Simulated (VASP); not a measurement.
# CmP (Pm-3m) in VASP: notebook, part 2 of 2

VASP 6.6.1. Earlier steps stand in the parts before.

## Step 5: Single point, PBE, collinear spin (22.28 Å³/atom)

This run uses another cell than the first one, of 22.28 Å³/atom.

INCAR reads:

```
ALGO = Normal
EDIFF = 1E-7
ENCUT = 520
GGA = PE
ISIF = 2
ISMEAR = 0
ISPIN = 2
LASPH = True
LCHARG = True
LELF = True
LMAXMIX = 6
LORBIT = 11
LREAL = False
LVHAR = True
LWAVE = False
MAGMOM = 7.4 0
NBANDS = 22
NELM = 150
PREC = Accurate
SIGMA = 0.05
```

KPOINTS reads:

```
k-points
0
Gamma
  10 10 10
```

POSCAR reads:

```
CmP
1.0
    3.5450644548      0.0000000000      0.0000000000
    0.0000000000      3.5450644548      0.0000000000
    0.0000000000      0.0000000000      3.5450644548
Cm P
1 1
Direct
    0.0000000000      0.0000000000      0.0000000000
    0.5000000000      0.5000000000      0.5000000000
```

Potentials or basis: VASP PAW PBE potentials, release 64 (Cm, P).

Launch:

```console
> cat potpaw_PBE.64/Cm/POTCAR potpaw_PBE.64/P/POTCAR > POTCAR
> mpirun -np 1 vasp_std > vasp.out
```

OUTCAR:

```text
EDIFF = 1E-7
   ENCUT = 520
   GGA = PE
   ISIF = 2
   ISMEAR = 0
   ISPIN = 2
   LASPH = True
   LORBIT = 11
   LREAL = False
   NELM = 150
   PREC = Accurate

 ion  position               nearest neighbor table
   1  0.000  0.000  0.000-   2 3.07   2 3.07   2 3.07   2 3.07   2 3.07   2 3.07   2 3.07   2 3.07

   2  0.500  0.500  0.500-   1 3.07   1 3.07   1 3.07   1 3.07   1 3.07   1 3.07   1 3.07   1 3.07

  LATTYP: Found a simple cubic cell.
 ALAT       =     3.5450644548

  Lattice vectors:

 A1 = (   3.5450644548,   0.0000000000,   0.0000000000)
 A2 = (   0.0000000000,   3.5450644548,   0.0000000000)
 A3 = (   0.0000000000,   0.0000000000,   3.5450644548)

Analysis of symmetry for initial positions (statically):
=====================================================================
 Subroutine PRICEL returns:
 Original cell was already a primitive cell.

 Routine SETGRP: Setting up the symmetry group for a
 simple cubic supercell.

 Subroutine GETGRP returns: Found 48 space group operations
 (whereof 48 operations were pure point group operations)
 out of a pool of 48 trial point group operations.

The static configuration has the point symmetry O_h .

Analysis of symmetry for dynamics (positions and initial velocities):
=====================================================================
 Subroutine PRICEL returns:
 Original cell was already a primitive cell.

 Routine SETGRP: Setting up the symmetry group for a
 simple cubic supercell.

 Subroutine GETGRP returns: Found 48 space group operations
 (whereof 48 operations were pure point group operations)
 out of a pool of 48 trial point group operations.

The dynamic configuration has the point symmetry O_h .

Analysis of structural, dynamic, and magnetic symmetry:
=====================================================================
 Subroutine PRICEL returns:
 Original cell was already a primitive cell.

 Routine SETGRP: Setting up the symmetry group for a
 simple cubic supercell.

 Subroutine GETGRP returns: Found 48 space group operations
 (whereof 48 operations were pure point group operations)
 out of a pool of 48 trial point group operations.

The overall configuration has the point symmetry O_h .

 Subroutine INISYM returns: Found 48 space group operations
 (whereof 48 operations are pure point group operations),
 and found     1 'primitive' translations

----------------------------------------------------------------------------------------

                                     Primitive cell

  volume of cell :      44.5525

  direct lattice vectors                    reciprocal lattice vectors
     3.545064455  0.000000000  0.000000000     0.282082318  0.000000000  0.000000000
     0.000000000  3.545064455  0.000000000     0.000000000  0.282082318  0.000000000
     0.000000000  0.000000000  3.545064455     0.000000000  0.000000000  0.282082318

  length of vectors
     3.545064455  3.545064455  3.545064455     0.282082318  0.282082318  0.282082318

  position of ions in fractional coordinates (direct lattice)
     0.000000000  0.000000000  0.000000000
[... 65 lines left out ...]
   ions per type =               1   1
   NGX,Y,Z   is equivalent  to a cutoff of  13.13, 13.13, 13.13 a.u.
   NGXF,Y,Z  is equivalent  to a cutoff of  26.26, 26.26, 26.26 a.u.
 SYSTEM =  unknown system
   PREC   = accura    normal or accurate (medium, high low for compatibility)
   ISTART =      0    job   : 0-new  1-cont  2-samecut
   ICHARG =      2    charge: 1-file 2-atom 10-const
   ISPIN  =      2    spin polarized calculation?
   LNONCOLLINEAR =      F non collinear calculations
   LSORBIT =      F    spin-orbit coupling
   LASPH  =      T    aspherical Exc in radial PAW
   ENCUT  =  520.0 eV  38.22 Ry    6.18 a.u.   6.59  6.59  6.59*2*pi/ulx,y,z
   NELM   =    150;   NELMIN=  2; NELMDL= -5     # of ELM steps
   EDIFF  = 0.1E-06   stopping-criterion for ELM
   LREAL  =      F    real-space projection
   EDIFFG = 0.1E-05   stopping-criterion for IOM
   NSW    =      0    number of steps for IOM
   IBRION =     -1    ionic relax: 0-MD 1-quasi-New 2-CG
   NFREE  =      0    steps in history (QN), initial steepest desc. (CG)
   ISIF   =      2    stress and relaxation
   ISYM   =      2    0-nonsym 1-usesym 2-fastsym
   POTIM  = 0.5000    time-step for ionic-motion
   TEBEG  =    0.0;   TEEND  =   0.0 temperature during run
   PSTRESS=    0.0 pullay stress
   NELECT =      23.0000    total number of electrons
   NUPDOWN=      -1.0000    fix difference up-down
   EMIN   =  10.00;   EMAX   =-10.00  energy-range for DOS
   EFERMI =   0.00;   METHOD = LEGACY
   ISMEAR =     0;   SIGMA  =   0.05  broadening in eV -4-tet -1-fermi 0-gaus
   EFERMI_NEDOS =   21; number of points for ismear=-14 and -15
   IALGO  =     38    algorithm
   IMIX   =      4    mixing-type and parameters
     AMIX     =   0.40;   BMIX     =  1.00
     AMIX_MAG =   1.60;   BMIX_MAG =  1.00
  volume/ion in A,a.u.               =      22.28       150.33
  Fermi-wavevector in a.u.,A,eV,Ry     =   1.313288  2.481754 23.466313  1.724725
  Thomas-Fermi vector in A             =   2.443621
   LORBIT       =     11    0 simple, 1 ext, 2 COOP (PROOUT), +10 PAW based schemes
   GGA     = PE    functional components
   LHFCALC =     F    Hartree Fock is set to
   AEXX    =    0.0000 exact exchange contribution
   IVDW    =     0    specifies the selected vdW correction
   LEPSILON=     F    determine dielectric tensor
   LRPA    =     F    only Hartree local field effects (RPA)
 spin polarized calculation
 Gauss-broadening in eV      SIGMA  =   0.05
  energy-cutoff  :      520.00
  volume of cell :       44.55
 maximum number of plane-waves:      1222
 NGX is ok and might be reduce to    28
   NGX = 13   NGY = 13   NGZ = 13

 number of electron      22.9999998 magnetization       6.9797188

 Free energy of the ion-electron system (eV)
  ---------------------------------------------------
  ext. energy  EPLUGINS =         0.00000000
  ---------------------------------------------------
  free energy    TOTEN  =       -25.09489891 eV

  energy without entropy =      -25.09402860  energy(sigma->0) =      -25.09446376

 E-fermi :   9.3999     XC(G=0): -11.1312

 val. band max:        9.3869568555   @ k =   0.2000   0.2000   0.0000
 cond. band min:       9.4042550459   @ k =   0.3000   0.3000   0.0000
 fundamental gap:      0.0172981904
 Fermi energy:         9.3999263756

 spin component 1

 k-point     1 :       0.0000    0.0000    0.0000
  band No.  band energies     occupation
      1     -42.5647      1.00000
      2     -12.1531      1.00000
      3     -12.1531      1.00000
      4     -12.1531      1.00000
      5      -1.8310      1.00000
      6       6.5186      1.00000
[... 589 lines left out ...]
     21      16.3920      0.00000
     22      17.2672      0.00000

 [... further k-points ...]

 spin component 2

 k-point     1 :       0.0000    0.0000    0.0000
  band No.  band energies     occupation
      1     -38.8763      1.00000
      2      -9.4188      1.00000
      3      -9.4188      1.00000
      4      -9.4188      1.00000
      5      -1.7623      1.00000
      6       8.9562      1.00000
[... 589 lines left out ...]
     21      17.3439      0.00000
     22      17.9553      0.00000

 [... further k-points ...]
[... 5 lines left out ...]
  --------------------------------------------------------------------------------------
  -------------------------------------------------------------------------------------
  Total       -0.9479226     -0.9479226     -0.9479226      0.0000000      0.0000000      0.0000000
  in kB      -34.0887475    -34.0887475    -34.0887475      0.0000000      0.0000000      0.0000000
  external PRESSURE =     -34.0887475 kB  Pullay stress =       0.0000000 kB

 VOLUME and BASIS-vectors are now :
 -----------------------------------------------------------------------------
  energy-cutoff  :      520.00
  volume of cell :       44.55
      direct lattice vectors                 reciprocal lattice vectors
     3.545064455  0.000000000  0.000000000     0.282082318  0.000000000  0.000000000
     0.000000000  3.545064455  0.000000000     0.000000000  0.282082318  0.000000000
     0.000000000  0.000000000  3.545064455     0.000000000  0.000000000  0.282082318

 POSITION                                       TOTAL-FORCE (eV/Angst)
 -----------------------------------------------------------------------------------
      0.00000      0.00000      0.00000         0.000000      0.000000      0.000000
      1.77253      1.77253      1.77253         0.000000      0.000000      0.000000
 -----------------------------------------------------------------------------------
    total drift:                               -0.000000      0.000000     -0.000000

  FREE ENERGIE OF THE ION-ELECTRON SYSTEM (eV)
  ---------------------------------------------------
  free  energy   TOTEN  =       -25.0948989140 eV

  energy  without entropy=      -25.0940286043  energy(sigma->0) =      -25.09446376

 total charge

# of ion       s       p       d       f       tot
--------------------------------------------------
    1        2.166   6.246   0.725   7.034  16.170
    2        1.041   1.455   0.000   0.000   2.495
--------------------------------------------------
tot          3.207   7.700   0.725   7.034  18.666

 magnetization (x)

# of ion       s       p       d       f       tot
--------------------------------------------------
    1        0.039  -0.091   0.225   6.585   6.759
    2       -0.003  -0.100   0.000   0.000  -0.103
--------------------------------------------------
tot          0.036  -0.191   0.225   6.585   6.655
```

stdout:

```text
POSCAR found type information on POSCAR CmP
 POSCAR found :  2 types and       2 ions
 scaLAPACK will be used
 LDA part: xc-table for (Slater+PW92), standard interpolation
 POSCAR, INCAR and KPOINTS ok, starting setup
 FFT: planning ... GRIDC
 FFT: planning ... GRID_SOFT
 FFT: planning ... GRID
 WAVECAR not read
 entering main loop
```

It took 1.8 min on 1 thread of Intel Xeon 6975P-C (Granite Rapids), shared host; peak memory 0.25 GiB.

What came out:

```yaml
Free_energy: -25.0949 eV
Pressure: -3.4 GPa
Band_gap_on_the_k_mesh: zero (filled and empty bands overlap)
Net_moment: 6.98 μB per cell
Site_moments: Cm +6.76; P -0.10 μB
Valence_electrons_inside_the_program's_atomic_spheres: Cm 16.17; P 2.50
```

Caveat: the magnetic or orbital state may not be the lowest; the cell stands under tension; spin-orbit coupling is left out, which moves the levels of the heavy elements.

## Step 6: The runs side by side

| cell | gap on the mesh (eV) | pressure (GPa) | moment (μB) |
| --- | --- | --- | --- |
| a = 3.592 Å, 2 atoms | none | -5.9 | 6.99 |
| a = 3.550 Å, 2 atoms | none | -3.8 | 6.98 |
| a = 3.612 Å, 2 atoms | none | -6.7 | 6.99 |
| a = 3.545 Å, 2 atoms | none | -3.4 | 6.98 |

Alike in all rows: task single point; level PBE; potentials or basis VASP PAW PBE potentials, release 64 (Cm, P); spin collinear; k mesh 10 × 10 × 10; cutoff (eV) 520; smearing gaussian 0.05 eV.

Caveats: the magnetic or orbital state may not be the lowest; the cell stands under tension; spin-orbit coupling is left out, which moves the levels of the heavy elements.

Total energies depend on the potentials used, so only differences within one code and one set of settings carry meaning.
